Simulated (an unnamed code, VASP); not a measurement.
**One calculation of ZnSn2N2, two programs**

Contents of INCAR:

```
  ALGO = Normal
  EDIFF = 1E-6
  ENCUT = 600
  GGA = PE
  GGA_COMPAT = F
  ISIF = 2
  ISMEAR = 0
  LASPH = T
  LCHARG = F
  LREAL = F
  LWAVE = F
  NBANDS = 61
  NELM = 120
  PREC = Accurate
  SIGMA = 0.1
```

File KPOINTS:

```
k-points
0
Gamma
  4 4 4
```

Contents of POSCAR:

```
ZnSn2N2
1.0
    6.6176388487      0.0000000000      0.0000000000
    0.0000000000      6.6176388487      0.0000000000
    0.0000000000      0.0000000000      5.4319969516
Zn Sn N
2 4 4
Direct
    0.0000000000      0.5000000000      0.0000000000
    0.5000000000      0.0000000000      0.5000000000
    0.7518043252      0.0000000000      0.0000000000
    0.2481956748      0.0000000000      0.0000000000
    0.0000000000      0.7518043252      0.5000000000
    0.0000000000      0.2481956748      0.5000000000
    0.7810112212      0.0000000000      0.5000000000
    0.2189887788      0.0000000000      0.5000000000
    0.0000000000      0.7810112212      0.0000000000
    0.0000000000      0.2189887788      0.0000000000
```

Input for the unnamed code:

```yaml
crystal:
  lattice:
    - [6.6176388487, 0.0, 0.0]
    - [0.0, 6.6176388487, 0.0]
    - [0.0, 0.0, 5.4319969516]
  atoms:
    - { symbol: Zn, position: [0.0, 0.5, 0.0] }
    - { symbol: Zn, position: [0.5, 0.0, 0.5] }
    - { symbol: Sn, position: [0.7518043252, 0.0, 0.0] }
    - { symbol: Sn, position: [0.2481956748, 0.0, 0.0] }
    - { symbol: Sn, position: [0.0, 0.7518043252, 0.5] }
    - { symbol: Sn, position: [0.0, 0.2481956748, 0.5] }
    - { symbol: "N", position: [0.7810112212, 0.0, 0.5] }
    - { symbol: "N", position: [0.2189887788, 0.0, 0.5] }
    - { symbol: "N", position: [0.0, 0.7810112212, 0.0] }
    - { symbol: "N", position: [0.0, 0.2189887788, 0.0] }
basis:
  ecutwfc: 420
kpoints:
  mp_grid: { grid: [4, 4, 4] }
hamiltonian:
  xc: pbe
scf:
  occupations: { method: gaussian, width: 0.1 }
  lower_state_search: "off"
output:
  forces: true
  stress: true
  eigenvalues: true
```

Alike in both runs: task single point; functional PBE; k mesh 4 × 4 × 4; occupations gaussian, width 0.1 eV; no spin polarisation.

|  | VASP | unnamed code |
| --- | --- | --- |
| version | VASP 6.6.1 | unnamed code |
| potentials or method | VASP PAW PBE potentials, release 64 (Zn, Sn_d, N) | scalar-relativistic, plane waves, PAW |
| plane-wave cutoff (eV) | 600 | 420 |
| valence electrons in the cell | 100 | 100 |

|  | VASP | unnamed code | unnamed code less VASP |
| --- | --- | --- | --- |
| gap on the k mesh at the Fermi level (eV) | none | none | - |
| pressure (GPa) | 2.3 | 2.2 | -0.15 |
| traceless stress, the component that is largest in VASP (GPa) | -1.02 | -0.83 | +0.187 |
| rms of the force components (eV/Å) | 0.197 | 0.228 | +0.0309 |

Atom by atom the forces differ by 0.035 eV/Å (rms over components). A gap of «none» marks a metal or a gap that the smearing closes. The functional is the same, so the differences come from potentials, cutoffs and numerics.

Cost of the runs:

- unnamed code: 9.2 s of wall time on 1 thread of an Intel Xeon 6975P-C (Granite Rapids), started by `dft run input.yaml --threads 1 --pin off --max-ram 2560MiB --backend cpu --events-out ev --progress --plain --runs-dir out`.

Each run was timed once on a host shared with other jobs, which can slow it. A run may also have computed things that aren't shown. The unnamed code was a development build.
